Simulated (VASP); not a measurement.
# Si3Cl2 (P-6m2) in VASP: relaxation of cell and atoms with PBE

Aim: the relaxation of cell and atoms of Si3Cl2 with PBE.

All numbers are computed with VASP 6.6.1; they aren't measurements. Logs are shortened: lines on timing, memory, paths and dates and some standing lists are left out, and cuts for length are marked.

## 1. The cell of the first run

The structure is hexagonal, space group P-6m2 (No. 187). Conventional cell: a = 4.502 Å, b = 4.502 Å, c = 5.528 Å, α = 90.00°, β = 90.00°, γ = 120.00°. Within 3.6 Å of Si (site symmetry 3m) lie 5 Si at 2.71 to 2.96 Å and 6 Cl at 2.93 to 2.96 Å. Within 3.4 Å of Si (site symmetry -6m2) lie 5 Cl at 2.60 to 2.76 Å and 6 Si at 2.96 Å. Within 3.6 Å of Cl (site symmetry -6m2) lie 8 Si at 2.76 to 2.93 Å. Within 3.4 Å of Cl (site symmetry -6m2) lie 9 Si at 2.60 to 2.96 Å.

The cell was generated, and may not be a known phase.

## 2. Relaxation of cell and atoms, PBE

INCAR reads:

```
PREC = Accurate ; ENCUT = 500
EDIFF = 1E-7 ; ISMEAR = 0
SIGMA = 0.2 ; LREAL = False
LASPH = True ; NELM = 120
ALGO = Normal ; ISIF = 3
LWAVE = False ; LCHARG = False
GGA = PE ; IBRION = 2
NSW = 36 ; EDIFFG = -0.08
GGA_COMPAT = False ; NELMIN = 4
```

KPOINTS reads:

```
Automatic mesh
0
Gamma
  4 4 3
```

POSCAR reads:

```
Si3Cl2
1.0
    4.5020721700      0.0000000000      0.0000000000
   -2.2510360900      3.8989088700      0.0000000000
    0.0000000000      0.0000000000      5.5283814900
Si Cl
3 2
Direct
    0.0000000000      0.0000000000      0.7454000100
    0.0000000000      0.0000000000      0.2545999900
    0.6666666700      0.3333333300      0.0000000000
    0.6666666700      0.3333333300      0.5000000000
    0.3333333300      0.6666666700      0.0000000000
```

Potentials or basis: VASP PAW PBE potentials, release 64 (Si, Cl).

Run with:

```bash
$ cat potpaw_PBE.64/Si/POTCAR potpaw_PBE.64/Cl/POTCAR > POTCAR
$ mpirun -np 1 vasp_std > vasp.out
```

OUTCAR:

```text
PREC = Accurate
   ENCUT = 500
   EDIFF = 1E-7
   ISMEAR = 0
   LREAL = False
   LASPH = True
   NELM = 120
   ISIF = 3
   GGA = PE
   IBRION = 2
   NSW = 36
   EDIFFG = -0.08
   NELMIN = 4

 ion  position               nearest neighbor table
   1  0.000  0.000  0.745-   2 2.71   2 2.82   3 2.96   3 2.96   3 2.96
   2  0.000  0.000  0.255-   1 2.71   1 2.82   3 2.96   3 2.96   3 2.96
   3  0.667  0.333  0.000-   5 2.60   5 2.60   5 2.60   4 2.76   4 2.76   1 2.96   2 2.96   1 2.96
                             2 2.96   1 2.96   2 2.96
   4  0.667  0.333  0.500-   3 2.76   3 2.76
   5  0.333  0.667  0.000-   3 2.60   3 2.60   3 2.60

  LATTYP: Found a hexagonal cell.
 ALAT       =     4.5020721700
 C/A-ratio  =     1.2279637645

  Lattice vectors:

 A1 = (   4.5020721700,   0.0000000000,   0.0000000000)
 A2 = (  -2.2510360900,   3.8989088700,   0.0000000000)
 A3 = (   0.0000000000,   0.0000000000,   5.5283814900)

Analysis of symmetry for initial positions (statically):
=====================================================================
 Subroutine PRICEL returns:
 Original cell was already a primitive cell.

 Routine SETGRP: Setting up the symmetry group for a
 hexagonal supercell.

 Subroutine GETGRP returns: Found 12 space group operations
 (whereof 12 operations were pure point group operations)
 out of a pool of 24 trial point group operations.

The static configuration has the point symmetry D_3h.

Analysis of symmetry for dynamics (positions and initial velocities):
=====================================================================
 Subroutine PRICEL returns:
 Original cell was already a primitive cell.

 Routine SETGRP: Setting up the symmetry group for a
 hexagonal supercell.

 Subroutine GETGRP returns: Found 12 space group operations
 (whereof 12 operations were pure point group operations)
 out of a pool of 24 trial point group operations.

The dynamic configuration has the point symmetry D_3h.

 Subroutine INISYM returns: Found 12 space group operations
 (whereof 12 operations are pure point group operations),
 and found     1 'primitive' translations

----------------------------------------------------------------------------------------

                                     Primitive cell

  volume of cell :      97.0406

  direct lattice vectors                    reciprocal lattice vectors
     4.502072170  0.000000000  0.000000000     0.222119940  0.128241007  0.000000000
    -2.251036090  3.898908870  0.000000000     0.000000000  0.256482014  0.000000000
     0.000000000  0.000000000  5.528381490     0.000000000  0.000000000  0.180884767

  length of vectors
     4.502072170  4.502072173  5.528381490     0.256482014  0.256482014  0.180884767

  position of ions in fractional coordinates (direct lattice)
     0.000000000  0.000000000  0.745400010
     0.000000000  0.000000000  0.254599990
     0.666666670  0.333333330  0.000000000
     0.666666670  0.333333330  0.500000000
     0.333333330  0.666666670  0.000000000

  ion indices of the primitive-cell ions
   primitive index   ion index
                 1           1
                 2           2
                 3           3
                 4           4
                 5           5

----------------------------------------------------------------------------------------

 KPOINTS: Automatic mesh

Automatic generation of k-mesh.
 Grid dimensions read from file:
 generate k-points for:    4    4    3

 Generating k-lattice:

  Cartesian coordinates                     Fractional coordinates (reciprocal lattice)
     0.055529985  0.032060252  0.000000000     0.250000000 -0.000000000  0.000000000
     0.000000000  0.064120504  0.000000000     0.000000000  0.250000000  0.000000000
     0.000000000  0.000000000  0.060294922     0.000000000  0.000000000  0.333333333

  Length of vectors
     0.064120504  0.064120504  0.060294922

  Shift w.r.t. Gamma in fractional coordinates (k-lattice)
     0.000000000  0.000000000  0.000000000

 Subroutine IBZKPT returns following result:
 ===========================================

 Found      8 irreducible k-points:

 Following reciprocal coordinates:
            Coordinates               Weight
  0.000000  0.000000  0.000000      1.000000
  0.250000 -0.000000  0.000000      6.000000
  0.500000 -0.000000  0.000000      3.000000
  0.250000  0.250000  0.000000      6.000000
  0.000000  0.000000  0.333333      2.000000
  0.250000 -0.000000  0.333333     12.000000
  0.500000 -0.000000  0.333333      6.000000
  0.250000  0.250000  0.333333     12.000000
   k-points           NKPTS =      8   k-points in BZ     NKDIM =      8   number of bands    NBANDS=     17
   number of dos      NEDOS =    301   number of ions     NIONS =      5
   total plane-waves  NPLWV =  51840
   dimension x,y,z NGX =    36 NGY =   36 NGZ =   40
   dimension x,y,z NGXF=    72 NGYF=   72 NGZF=   80
   ions per type =               3   2
   NGX,Y,Z   is equivalent  to a cutoff of  13.29, 13.29, 12.03 a.u.
   NGXF,Y,Z  is equivalent  to a cutoff of  26.59, 26.59, 24.06 a.u.
 SYSTEM =  unknown system
   PREC   = accura    normal or accurate (medium, high low for compatibility)
   ISTART =      0    job   : 0-new  1-cont  2-samecut
   ICHARG =      2    charge: 1-file 2-atom 10-const
   ISPIN  =      1    spin polarized calculation?
   LNONCOLLINEAR =      F non collinear calculations
   LSORBIT =      F    spin-orbit coupling
   LASPH  =      T    aspherical Exc in radial PAW
   ENCUT  =  500.0 eV  36.75 Ry    6.06 a.u.   8.21  8.21 10.08*2*pi/ulx,y,z
   NELM   =    120;   NELMIN=  4; NELMDL= -5     # of ELM steps
   EDIFF  = 0.1E-06   stopping-criterion for ELM
   LREAL  =      F    real-space projection
   EDIFFG = -.8E-01   stopping-criterion for IOM
   NSW    =     36    number of steps for IOM
   IBRION =      2    ionic relax: 0-MD 1-quasi-New 2-CG
   NFREE  =      1    steps in history (QN), initial steepest desc. (CG)
   ISIF   =      3    stress and relaxation
   ISYM   =      2    0-nonsym 1-usesym 2-fastsym
   POTIM  = 0.5000    time-step for ionic-motion
   TEBEG  =    0.0;   TEEND  =   0.0 temperature during run
   PSTRESS=    0.0 pullay stress
   NELECT =      26.0000    total number of electrons
   NUPDOWN=      -1.0000    fix difference up-down
   EMIN   =  10.00;   EMAX   =-10.00  energy-range for DOS
   EFERMI =   0.00;   METHOD = LEGACY
   ISMEAR =     0;   SIGMA  =   0.20  broadening in eV -4-tet -1-fermi 0-gaus
   EFERMI_NEDOS =   21; number of points for ismear=-14 and -15
   IALGO  =     38    algorithm
   IMIX   =      4    mixing-type and parameters
     AMIX     =   0.40;   BMIX     =  1.00
     AMIX_MAG =   1.60;   BMIX_MAG =  1.00
  volume/ion in A,a.u.               =      19.41       130.97
  Fermi-wavevector in a.u.,A,eV,Ry     =   1.055394  1.994406 15.154948  1.113857
  Thomas-Fermi vector in A             =   2.190591
   LORBIT       =      0    0 simple, 1 ext, 2 COOP (PROOUT), +10 PAW based schemes
   GGA     = PE    functional components
   LHFCALC =     F    Hartree Fock is set to
   AEXX    =    0.0000 exact exchange contribution
   IVDW    =     0    specifies the selected vdW correction
   LEPSILON=     F    determine dielectric tensor
   LRPA    =     F    only Hartree local field effects (RPA)
 conjugate gradient relaxation of ions
 non-spin polarized calculation
 Gauss-broadening in eV      SIGMA  =   0.20
  energy-cutoff  :      500.00
  volume of cell :       97.04
 maximum number of plane-waves:      2498
 NGX is ok and might be reduce to    36
   NGX = 17   NGY = 17   NGZ = 21

--------------------------------------- Ionic step        1  -------------------------------------------

 number of electron      25.9999998 magnetization

 Free energy of the ion-electron system (eV)
  ---------------------------------------------------
  ext. energy  EPLUGINS =         0.00000000
  ---------------------------------------------------
  free energy    TOTEN  =       -16.60045518 eV

  energy without entropy =      -16.56866442  energy(sigma->0) =      -16.58455980

------------------------ aborting loop because EDIFF is reached ----------------------------------------

  FORCE on cell =-STRESS in cart. coord.  units (eV):
  Direction    XX          YY          ZZ          XY          YZ          ZX
  --------------------------------------------------------------------------------------
  -------------------------------------------------------------------------------------
  Total        4.1501709      4.1501709     -0.8407944     -0.0000000     -0.0000000     -0.0000000
  in kB       68.5208949     68.5208949    -13.8818334     -0.0000001     -0.0000000     -0.0000000
  external PRESSURE =      41.0533188 kB  Pullay stress =       0.0000000 kB
[... 98 lines left out ...]
  FREE ENERGIE OF THE ION-ELECTRON SYSTEM (eV)
  ---------------------------------------------------
  free  energy   TOTEN  =       -16.9402852062 eV

  energy  without entropy=      -16.8930259794  energy(sigma->0) =      -16.91665559

 E-fermi :   4.8802     XC(G=0):  -9.1852

 val. band max:        4.8145069530   @ k =   0.5000  -0.0000   0.0000
 cond. band min:       4.9931867040   @ k =   0.2500   0.2500   0.3333
 fundamental gap:      0.1786797510
 Fermi energy:         4.8801954072

 k-point     1 :       0.0000    0.0000    0.0000
  band No.  band energies     occupation
      1     -11.7230      2.00000
      2     -10.5594      2.00000
      3      -4.7314      2.00000
      4      -2.1598      2.00000
      5      -0.5020      2.00000
      6      -0.1246      2.00000
[... 9 lines left out ...]
     16       7.1443      0.00000
     17       7.9141      0.00000
[... 123 lines left out ...]
      1     -11.5090      2.00000
      2     -10.5560      2.00000
      3      -5.0072      2.00000
      4      -3.7533      2.00000
      5      -2.1014      2.00000
      6      -0.2720      2.00000
[... 9 lines left out ...]
     16       6.8942      0.00000
     17       7.0719      0.00000

[... ionic steps 4 to 15 ...]

--------------------------------------- Ionic step       16  -------------------------------------------

 number of electron      26.0000003 magnetization

------------------------ aborting loop because EDIFF is reached ----------------------------------------

  FORCE on cell =-STRESS in cart. coord.  units (eV):
  Direction    XX          YY          ZZ          XY          YZ          ZX
  --------------------------------------------------------------------------------------
  -------------------------------------------------------------------------------------
  Total       -0.3993300     -0.3993300     -0.2557024      0.0000000     -0.0000000      0.0000000
  in kB       -5.5969094     -5.5969094     -3.5838609      0.0000000     -0.0000000      0.0000000
  external PRESSURE =      -4.9258933 kB  Pullay stress =       0.0000000 kB
[... 63 lines left out ...]
  energy  without entropy=      -17.3440054441  energy(sigma->0) =      -17.36085429

--------------------------------------- Ionic step       18  -------------------------------------------

 number of electron      26.0000002 magnetization

 Free energy of the ion-electron system (eV)
  ---------------------------------------------------
  ext. energy  EPLUGINS =         0.00000000
  ---------------------------------------------------
  free energy    TOTEN  =       -17.38071298 eV

  energy without entropy =      -17.34529473  energy(sigma->0) =      -17.36300386

 E-fermi :   4.4191     XC(G=0):  -9.0455

 val. band max:        4.3890199430   @ k =   0.2500   0.2500   0.0000
 cond. band min:       4.6955816276   @ k =   0.2500   0.2500   0.3333
 fundamental gap:      0.3065616846
 Fermi energy:         4.4191016989

 k-point     1 :       0.0000    0.0000    0.0000
  band No.  band energies     occupation
      1     -12.1094      2.00000
      2     -10.5967      2.00000
      3      -5.1587      2.00000
      4      -2.4783      2.00000
      5      -1.0326      2.00000
      6      -0.4831      2.00000
[... 9 lines left out ...]
     16       6.9537      0.00000
     17       7.2036      0.00000
[... 170 lines left out ...]
  FREE ENERGIE OF THE ION-ELECTRON SYSTEM (eV)
  ---------------------------------------------------
  free  energy   TOTEN  =       -17.3807129838 eV

  energy  without entropy=      -17.3452947301  energy(sigma->0) =      -17.36300386

 reached required accuracy - stopping structural energy minimisation
```

Wall time 3.7 min (1 thread of Intel Xeon 8481C, shared host); peak memory 0.21 GiB.

What came out:

- Free energy: -17.3807 eV
- Relaxed volume: 22.65 Å³/atom
- Relaxed cell: a = 5.197 Å, b = 5.197 Å, c = 4.841 Å, α = 90.00°, β = 90.00°, γ = 120.00°
- Space group after relaxing (to 0.1 Å): P-6m2 (No. 187)
- Energy gained by relaxing: 156.1 meV/atom
- Ionic steps: 18
- Pressure after relaxing: -0.3 GPa
- Largest force after relaxing: 0.014 eV/Å
- Band gap on the k mesh: zero (bands 13 and 14 overlap by 1.55 eV)

Forces in eV/Å, atoms in the order of the input:
```
Si   0.000  0.000  0.014
Si   0.000  0.000 -0.014
Si   0.000  0.000  0.000
Cl   0.000  0.000  0.000
Cl   0.000  0.000  0.000
```

The path:
```csv
step,energy change (eV),largest force (eV/Å),pressure (GPa),volume (Å³)
1,0.0000,0.5829,4.11,97.04
2,-0.2603,0.7966,0.52,104.12
3,-0.3398,0.9068,-1.61,110.10
4,-0.3445,0.9358,-2.02,111.52
5,-0.5524,0.9304,-0.99,109.98
6,0.9860,11.7452,12.93,104.51
7,-0.5632,0.9930,-0.83,109.57
8,-0.6710,1.2237,2.52,107.17
9,-0.6864,0.3706,0.50,108.35
10,-0.7036,0.0494,1.10,107.94
11,-0.7048,0.2294,1.34,107.80
12,-0.6948,1.5852,1.42,111.08
13,-0.7200,0.7368,1.27,109.34
14,-0.7616,0.2619,-0.52,113.67
15,-0.7635,0.1436,-0.94,114.91
16,-0.7771,0.1111,-0.49,114.31
17,-0.7772,0.1068,-0.43,114.24
18,-0.7803,0.0143,-0.26,113.24
```

Final structure:
```
Si Cl
1.0
     5.19697    0.00000    0.00000
    -2.59848    4.50071    0.00000
     0.00000    0.00000    4.84144
Si Cl
3 2
Direct
  0.00000 0.00000 0.77356
  0.00000 0.00000 0.22644
  0.66667 0.33333 0.00000
  0.66667 0.33333 0.50000
  0.33333 0.66667 0.00000
```

Caveat: the k points lie up to 0.43 Å⁻¹ apart in the final cell, too coarse for converged energies and pressures of a metal; the volume moved by over 15 % at a fixed basis, so the end points are rough.

The gap in the log of VASP goes by the Fermi energy; the results here count the filled bands.